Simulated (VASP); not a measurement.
# Si17C16 (a cell with a defect) in VASP: single point with PBE

Aim: the single point of Si17C16 (a cell with a defect) with PBE.

Everything below comes from runs of VASP 6.6.1. Logs are shortened: lines on timing, memory, paths and dates and some standing lists are left out, and cuts for length are marked.

## Step 1: The cell of the first run

The cell holds a defect, 33 atoms: a = 7.586 Å, b = 7.586 Å, c = 7.586 Å, α = 109.47°, β = 109.47°, γ = 109.47°.

## Step 2: Single point, PBE (with an interstitial atom, then relaxed in part)

INCAR

```
PREC = Accurate
ENCUT = 520
EDIFF = 1E-7
ISMEAR = 0
SIGMA = 0.02
LREAL = Auto
LASPH = True
NELM = 60
ALGO = Normal
ISIF = 2
LWAVE = False
LCHARG = False
GGA = PE
NBANDS = 88
```

KPOINTS

```
Automatic mesh
0
Gamma
  2 2 2
  0.5 0.5 0.5
```

POSCAR

```
Si17C16
1.0
    4.3797351800      4.3797351800     -4.3797351800
   -4.3797351800     -4.3797351800     -4.3797351800
   -4.3797351800      4.3797351800      4.3797351800
Si C
17 16
Direct
    0.2717582476      0.5007172180      0.2716924259
    0.4995808575      0.2502563029      0.2491814365
    0.7506806126      0.0009389520      0.2507143564
    0.7301904787      0.5031987486      0.7303539998
   -0.0001717643      0.4995610907      0.5030355940
    0.2489042907      0.2501401494      0.4997424013
    0.4968917366     -0.0034445070      0.4971736307
    0.7490132408      0.7502835751      0.5000222377
    0.9997853363      0.7733672556      0.2694584155
    0.5027761134      0.4995457537      0.0001098089
    0.7275756943      0.2285637886     -0.0006771625
   -0.0006029213      0.2287915292      0.7280276922
    0.2505452024      1.0009565708      0.7508433621
    0.4998723884      0.7503901046      0.7492917731
   -0.0001214943      0.0025729516      0.0001721044
    0.2692792193      0.7731143908     -0.0000483465
   -0.0003318268      0.5014975807     -0.0001356570
    0.2434572420      0.4999684791      0.0000300914
    0.4933834262      0.2501656720      0.0000397137
    0.7493697126     -0.0062995937      0.0000211978
    0.7492266364      0.5000889541      0.4933390157
   -0.0002275677      0.4999738910      0.2435791781
    0.2501453313      0.2441414678      0.2503751710
    0.5064854539      0.0067589273      0.2561141950
    0.7436684002      0.7506038996      0.2505867625
   -0.0001355614      0.7458396207      0.0000682854
    0.4931366706      0.5000847418      0.7494089973
    0.7558962262      0.2560353495      0.7561449416
   -0.0001823233      0.2501733848      0.4936161501
    0.2558952062      0.0067643108      0.5067255358
    0.5061624516      0.7565351440      0.5063803939
   -0.0002156615     -0.0063009234      0.7495991710
    0.2503267180      0.7505843419      0.7438564199
```

Potentials or basis: VASP PAW PBE potentials, release 64 (Si, C).

Command:

```sh
> cat potpaw_PBE.64/Si/POTCAR potpaw_PBE.64/C/POTCAR > POTCAR
> mpirun -np 1 vasp_std > vasp.out
```

OUTCAR:

```text
PREC = Accurate
   ENCUT = 520
   EDIFF = 1E-7
   ISMEAR = 0
   LREAL = Auto
   LASPH = True
   NELM = 60
   ISIF = 2
   GGA = PE

 ion  position               nearest neighbor table
   1  0.272  0.501  0.272-  31 1.84  23 1.84  18 2.00  22 2.00  17 2.39   8 2.96  14 2.96   2 2.97
                             6 2.97   7 3.08  15 3.09  10 3.12   5 3.12
   2  0.500  0.250  0.249-  19 1.87  23 1.88  21 1.88  24 1.88  16 2.96  11 2.96   1 2.97   4 2.98
                            13 3.09  10 3.09  15 3.10   8 3.10   5 3.10   3 3.10   6 3.10   7 3.11
   3  0.751  0.001  0.251-  29 1.87  20 1.88  24 1.88  25 1.88   9 2.95  12 2.96  11 2.97  16 2.99
                             6 3.09   5 3.09  15 3.10   8 3.10   7 3.10   2 3.10  10 3.11  14 3.11
   4  0.730  0.503  0.730-  21 1.84  27 1.84  26 1.99  28 2.01  17 2.37   8 2.96  14 2.96   2 2.98
                             6 2.98   5 3.08  10 3.09  15 3.10   7 3.14
   5  1.000  0.500  0.503-  29 1.87  33 1.88  21 1.88  22 1.97  12 3.08  16 3.08   4 3.08   6 3.09
                             3 3.09  14 3.10   2 3.10  13 3.11   8 3.11   1 3.12  11 3.12   9 3.15
   6  0.249  0.250  0.500-  29 1.87  23 1.88  27 1.88  30 1.88   9 2.96  12 2.96   1 2.97   4 2.98
                             3 3.09   5 3.09  15 3.09  14 3.10  13 3.10  10 3.10   2 3.10   7 3.11
   7  0.497  0.997  0.497-  31 1.87  30 1.88  24 1.88  28 1.97   1 3.08   9 3.09  14 3.09  16 3.09
                             8 3.09  13 3.10   3 3.10   6 3.11   2 3.11  11 3.12  12 3.12   4 3.14
   8  0.749  0.750  0.500-  31 1.87  25 1.88  32 1.88  21 1.88   1 2.96   4 2.96  12 2.97   9 2.98
                             7 3.09  14 3.09  10 3.10   3 3.10   2 3.10  15 3.10  13 3.11   5 3.11
   9  1.000  0.773  0.269-  25 1.84  30 1.84  26 1.98  22 2.02  17 2.37   3 2.95   6 2.96   8 2.98
                            13 2.99  10 3.09   7 3.09  15 3.09   5 3.15
  10  0.503  0.500  0.000-  19 1.87  25 1.88  27 1.88  18 1.97  11 3.08   9 3.09   4 3.09   2 3.09
                            13 3.09   8 3.10   6 3.10   3 3.11  14 3.11   1 3.12  12 3.12  16 3.15
  11  0.728  0.229  0.999-  19 1.84  20 1.84  28 2.00  22 2.00  17 2.38  13 2.96   2 2.96  14 2.96
                             3 2.97  10 3.08  15 3.09   7 3.12   5 3.12
[... 11 lines left out ...]
                            11 2.38   1 2.39
  18  0.243  0.500  0.000-  17 1.85  10 1.97   1 2.00  12 2.00  16 2.02
  19  0.493  0.250  0.000-  11 1.84  10 1.87   2 1.87  13 1.87
  20  0.749  0.994  0.000-  11 1.84  15 1.88   3 1.88  14 1.88
  21  0.749  0.500  0.493-   4 1.84   5 1.88   2 1.88   8 1.88
  22  1.000  0.500  0.244-  17 1.85   5 1.97   1 2.00  11 2.00   9 2.02
  23  0.250  0.244  0.250-   1 1.84  15 1.88   6 1.88   2 1.88
  24  0.506  0.007  0.256-  16 1.84   7 1.88   3 1.88   2 1.88
  25  0.744  0.751  0.251-   9 1.84  10 1.88   8 1.88   3 1.88
  26  1.000  0.746  0.000-  17 1.85  15 1.95   9 1.98  16 1.98   4 1.99
  27  0.493  0.500  0.749-   4 1.84  10 1.88   6 1.88  14 1.88
  28  0.756  0.256  0.756-  17 1.85   7 1.97  11 2.00  12 2.00   4 2.01
  29  1.000  0.250  0.494-  12 1.84   5 1.87   6 1.87   3 1.87
  30  0.256  0.007  0.507-   9 1.84   7 1.88  13 1.88   6 1.88
  31  0.506  0.757  0.506-   1 1.84   7 1.87   8 1.87  14 1.87
  32  1.000  0.994  0.750-  12 1.85  15 1.88   8 1.88  13 1.88
  33  0.250  0.751  0.744-  16 1.84   5 1.88  14 1.88  13 1.88

  LATTYP: Found a body centered cubic cell.
 ALAT       =     8.7594703600

  Lattice vectors:

 A1 = (   4.3797351800,   4.3797351800,  -4.3797351800)
 A2 = (  -4.3797351800,  -4.3797351800,  -4.3797351800)
 A3 = (  -4.3797351800,   4.3797351800,   4.3797351800)

Analysis of symmetry for initial positions (statically):
=====================================================================
 Subroutine PRICEL returns:
 Original cell was already a primitive cell.

 Routine SETGRP: Setting up the symmetry group for a
 body centered cubic supercell.

 Subroutine GETGRP returns: Found  1 space group operations
 (whereof  1 operations were pure point group operations)
 out of a pool of 48 trial point group operations.

The static configuration has the point symmetry C_1 .

Analysis of symmetry for dynamics (positions and initial velocities):
=====================================================================
 Subroutine PRICEL returns:
 Original cell was already a primitive cell.

 Routine SETGRP: Setting up the symmetry group for a
 body centered cubic supercell.

 Subroutine GETGRP returns: Found  1 space group operations
 (whereof  1 operations were pure point group operations)
 out of a pool of 48 trial point group operations.

The dynamic configuration has the point symmetry C_1 .

 Subroutine INISYM returns: Found  1 space group operations
 (whereof  1 operations are pure point group operations),
 and found     1 'primitive' translations

----------------------------------------------------------------------------------------

                                     Primitive cell

  volume of cell :     336.0497

  direct lattice vectors                    reciprocal lattice vectors
     4.379735180  4.379735180 -4.379735180     0.000000000  0.114162154 -0.114162154
    -4.379735180 -4.379735180 -4.379735180    -0.114162154  0.000000000 -0.114162154
    -4.379735180  4.379735180  4.379735180    -0.114162154  0.114162154  0.000000000

  length of vectors
     7.585923855  7.585923855  7.585923855     0.161449666  0.161449666  0.161449666

  position of ions in fractional coordinates (direct lattice)
     0.271758248  0.500717218  0.271692426
     0.499580857  0.250256303  0.249181437
     0.750680613  0.000938952  0.250714356
     0.730190479  0.503198749  0.730354000
     0.999828236  0.499561091  0.503035594
     0.248904291  0.250140149  0.499742401
[... 25 lines left out ...]
     0.999784338  0.993699077  0.749599171
     0.250326718  0.750584342  0.743856420

  ion indices of the primitive-cell ions
   primitive index   ion index
                 1           1
                 2           2
                 3           3
                 4           4
                 5           5
                 6           6
[... 25 lines left out ...]
                32          32
                33          33

----------------------------------------------------------------------------------------

 KPOINTS: Automatic mesh

Automatic generation of k-mesh.
 Grid dimensions read from file:
 generate k-points for:    2    2    2

 Generating k-lattice:

  Cartesian coordinates                     Fractional coordinates (reciprocal lattice)
     0.000000000  0.057081077 -0.057081077     0.500000000  0.000000000  0.000000000
    -0.057081077  0.000000000 -0.057081077     0.000000000  0.500000000  0.000000000
    -0.057081077  0.057081077  0.000000000     0.000000000  0.000000000  0.500000000

  Length of vectors
     0.080724833  0.080724833  0.080724833

  Shift w.r.t. Gamma in fractional coordinates (k-lattice)
     0.500000000  0.500000000  0.500000000

 Subroutine IBZKPT returns following result:
 ===========================================

 Found      4 irreducible k-points:

 Following reciprocal coordinates:
            Coordinates               Weight
  0.250000  0.250000  0.250000      2.000000
 -0.250000  0.250000  0.250000      2.000000
  0.250000 -0.250000  0.250000      2.000000
  0.250000  0.250000 -0.250000      2.000000
   k-points           NKPTS =      4   k-points in BZ     NKDIM =      4   number of bands    NBANDS=     88
   number of dos      NEDOS =    301   number of ions     NIONS =     33
   total plane-waves  NPLWV = 175616
   dimension x,y,z NGX =    56 NGY =   56 NGZ =   56
   dimension x,y,z NGXF=   112 NGYF=  112 NGZF=  112
   ions per type =              17  16
   NGX,Y,Z   is equivalent  to a cutoff of  12.27, 12.27, 12.27 a.u.
   NGXF,Y,Z  is equivalent  to a cutoff of  24.54, 24.54, 24.54 a.u.
 SYSTEM =  unknown system
   PREC   = accura    normal or accurate (medium, high low for compatibility)
   ISTART =      0    job   : 0-new  1-cont  2-samecut
   ICHARG =      2    charge: 1-file 2-atom 10-const
   ISPIN  =      1    spin polarized calculation?
   LNONCOLLINEAR =      F non collinear calculations
   LSORBIT =      F    spin-orbit coupling
   LASPH  =      T    aspherical Exc in radial PAW
   ENCUT  =  520.0 eV  38.22 Ry    6.18 a.u.  14.10 14.10 14.10*2*pi/ulx,y,z
   NELM   =     60;   NELMIN=  2; NELMDL= -5     # of ELM steps
   EDIFF  = 0.1E-06   stopping-criterion for ELM
   LREAL  =      T    real-space projection
   EDIFFG = 0.1E-05   stopping-criterion for IOM
   NSW    =      0    number of steps for IOM
   IBRION =     -1    ionic relax: 0-MD 1-quasi-New 2-CG
   NFREE  =      0    steps in history (QN), initial steepest desc. (CG)
   ISIF   =      2    stress and relaxation
   ISYM   =      2    0-nonsym 1-usesym 2-fastsym
   POTIM  = 0.5000    time-step for ionic-motion
   TEBEG  =    0.0;   TEEND  =   0.0 temperature during run
   PSTRESS=    0.0 pullay stress
   NELECT =     132.0000    total number of electrons
   NUPDOWN=      -1.0000    fix difference up-down
   EMIN   =  10.00;   EMAX   =-10.00  energy-range for DOS
   EFERMI =   0.00;   METHOD = LEGACY
   ISMEAR =     0;   SIGMA  =   0.02  broadening in eV -4-tet -1-fermi 0-gaus
   EFERMI_NEDOS =   21; number of points for ismear=-14 and -15
   IALGO  =     38    algorithm
   IMIX   =      4    mixing-type and parameters
     AMIX     =   0.40;   BMIX     =  1.00
     AMIX_MAG =   1.60;   BMIX_MAG =  1.00
  volume/ion in A,a.u.               =      10.18        68.72
  Fermi-wavevector in a.u.,A,eV,Ry     =   1.198942  2.265672 19.557867  1.437463
  Thomas-Fermi vector in A             =   2.334818
   LORBIT       =      0    0 simple, 1 ext, 2 COOP (PROOUT), +10 PAW based schemes
   GGA     = PE    functional components
   LHFCALC =     F    Hartree Fock is set to
   AEXX    =    0.0000 exact exchange contribution
   IVDW    =     0    specifies the selected vdW correction
   LEPSILON=     F    determine dielectric tensor
   LRPA    =     F    only Hartree local field effects (RPA)
 non-spin polarized calculation
 Gauss-broadening in eV      SIGMA  =   0.02
  energy-cutoff  :      520.00
  volume of cell :      336.05
 maximum number of plane-waves:      9092
   NGX = 29   NGY = 29   NGZ = 29

 number of electron     131.9999996 magnetization

 Free energy of the ion-electron system (eV)
  ---------------------------------------------------
  ext. energy  EPLUGINS =         0.00000000
  ---------------------------------------------------
  free energy    TOTEN  =      -236.53638265 eV

  energy without entropy =     -236.52774871  energy(sigma->0) =     -236.53206568

 E-fermi :  11.0106     XC(G=0): -11.5035

 val. band max:       10.9818748673   @ k =  -0.2500   0.2500   0.2500
 cond. band min:      11.0125993614   @ k =  -0.2500   0.2500   0.2500
 fundamental gap:      0.0307244942
 Fermi energy:        11.0106301359

 k-point     1 :       0.2500    0.2500    0.2500
  band No.  band energies     occupation
      1      -7.3386      2.00000
      2      -5.9319      2.00000
      3      -5.9036      2.00000
      4      -5.8995      2.00000
      5      -3.9465      2.00000
      6      -3.9187      2.00000
[... 313 lines left out ...]
     77      13.4000      0.00000
     78      13.6683      0.00000
 [bands above 78 left out]

------------------------ aborting loop because EDIFF is reached ----------------------------------------

  FORCE on cell =-STRESS in cart. coord.  units (eV):
  Direction    XX          YY          ZZ          XY          YZ          ZX
  --------------------------------------------------------------------------------------
  -------------------------------------------------------------------------------------
  Total       13.1663648     12.2312392     12.7816930      0.3182843      0.2552473      0.4071675
  in kB       62.7730050     58.3146263     60.9390134      1.5174777      1.2169374      1.9412442
  external PRESSURE =      60.6755482 kB  Pullay stress =       0.0000000 kB

 VOLUME and BASIS-vectors are now :
 -----------------------------------------------------------------------------
  energy-cutoff  :      520.00
  volume of cell :      336.05
      direct lattice vectors                 reciprocal lattice vectors
     4.379735180  4.379735180 -4.379735180     0.000000000  0.114162154 -0.114162154
    -4.379735180 -4.379735180 -4.379735180    -0.114162154  0.000000000 -0.114162154
    -4.379735180  4.379735180  4.379735180    -0.114162154  0.114162154  0.000000000

 POSITION                                       TOTAL-FORCE (eV/Angst)
 -----------------------------------------------------------------------------------
     -2.19272      0.18716     -2.19330         0.004209     -0.017213      0.009119
      0.00063      2.18332     -2.19274         0.001413      0.003178      0.003821
      2.18561      4.38173     -2.19383        -0.000900     -0.001949     -0.000392
     -2.20459      4.19292     -2.20316        -0.006785      0.012253     -0.003971
     -0.01213      4.39420     -4.36377         0.000417     -0.007084     -0.009758
     -2.19415      2.18333      0.00306         0.001309      0.003532     -0.001745
[... 25 lines left out ...]
     -3.25639      3.30970     -5.44788        -0.003907     -0.010284     -0.009784
     -5.44889      1.06690     -1.12583        -0.006779      0.004705      0.001900
 -----------------------------------------------------------------------------------
    total drift:                               -0.010092     -0.011002     -0.002251

  FREE ENERGIE OF THE ION-ELECTRON SYSTEM (eV)
  ---------------------------------------------------
  free  energy   TOTEN  =      -236.5363826496 eV

  energy  without entropy=     -236.5277487100  energy(sigma->0) =     -236.53206568
```

Wall time 5 min (1 thread of Intel Xeon Platinum 8259CL at 2.50GHz (Skylake/Cascade Lake), shared host); peak memory 0.43 GiB.

What came out:

```
Free energy            : -236.5364 eV
Pressure               : 6.1 GPa
Largest force          : 0.026 eV/Å
Band gap on the k mesh : zero (bands 66 and 67 overlap by 0.23 eV)
```

Forces on the atoms (eV/Å):
```
Si   0.004 -0.017  0.009
Si   0.001  0.003  0.004
Si  -0.001 -0.002  0.000
Si  -0.007  0.012 -0.004
Si   0.000 -0.007 -0.010
Si   0.001  0.004 -0.002
Si  -0.006 -0.010 -0.006
Si   0.000  0.006  0.001
Si   0.021  0.000  0.004
Si  -0.008 -0.007 -0.004
Si   0.005  0.017 -0.017
Si  -0.011  0.012  0.004
Si  -0.002  0.000  0.004
Si   0.003  0.003  0.003
Si   0.005  0.002  0.006
Si   0.002  0.000  0.015
Si  -0.005  0.004 -0.002
C    0.015  0.009 -0.006
C    0.004  0.002  0.002
C   -0.010 -0.011 -0.008
C   -0.004  0.004  0.006
C   -0.004  0.010  0.012
C   -0.008 -0.002 -0.009
C    0.000 -0.003  0.002
C    0.003 -0.003 -0.003
C   -0.014 -0.018 -0.012
C    0.001  0.003  0.000
C    0.014 -0.008  0.009
C    0.001  0.003  0.007
C    0.003 -0.001 -0.004
C    0.005  0.003  0.007
C   -0.004 -0.010 -0.010
C   -0.007  0.005  0.002
```

Stress tensor (GPa, compression positive):
```
6.28 0.15 0.19
0.15 5.83 0.12
0.19 0.12 6.09
```

Levels at points of the mesh, in eV from the Fermi level:
```tsv
k point	band 62	band 63	band 64	band 65	band 66	band 67	band 68	band 69	band 70	band 71
(0.25, 0.25, 0.25)	-3.35	-3.35	-3.34	-0.03	0.24	0.24	0.30	0.75	0.75	0.81
```

Caveat: the k points lie up to 0.51 Å⁻¹ apart; the cell differs from its parent crystal (with an interstitial atom, then relaxed in part).

The gap in the log of VASP goes by the Fermi energy; the results here count the filled bands.